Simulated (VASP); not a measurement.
Here is a VASP 6.6.1 calculation.

The input INCAR:

```
PREC = Accurate
ENCUT = 520
EDIFF = 1E-6
ISMEAR = 0
SIGMA = 0.1
LREAL = False
LASPH = True
NELM = 60
ALGO = Normal
ISIF = 2
LWAVE = False
LCHARG = False
GGA = PE
NBANDS = 45
```

KPOINTS

```
Automatic mesh
0
Gamma
  4 4 4
```

File POSCAR:

```
GeAu2
1.0
    0.0000000000      3.9221594336      3.9221594336
    3.9221594336      0.0000000000      3.9221594336
    3.9221594336      3.9221594336      0.0000000000
Ge Au
2 4
Direct
    0.0000000000      0.0000000000      0.0000000000
    0.2500000000      0.2500000000      0.2500000000
    0.6250000000      0.6250000000      0.6250000000
    0.1250000000      0.6250000000      0.6250000000
    0.6250000000      0.6250000000      0.1250000000
    0.6250000000      0.1250000000      0.6250000000
```

Potentials or basis: VASP PAW PBE potentials, release 64 (Ge_d, Au).

Run with:

```console
$ cat potpaw_PBE.64/Ge_d/POTCAR potpaw_PBE.64/Au/POTCAR > POTCAR
$ mpirun -np 1 vasp_std > vasp.out
```

Q: Predict the band gap on the k mesh.

A: 0.29 eV.

Q: Estimate the pressure.

A: -0.2 GPa.

Caveat: spin-orbit coupling is left out, which moves the levels of the heavy elements. A k mesh can miss the band edges.

Cost: the PBE single point behind this (6 atoms in its input) took 29 s of wall time on one MPI rank of AMD EPYC 9R45 (Zen 5). The host was shared with other jobs, which can slow a run.
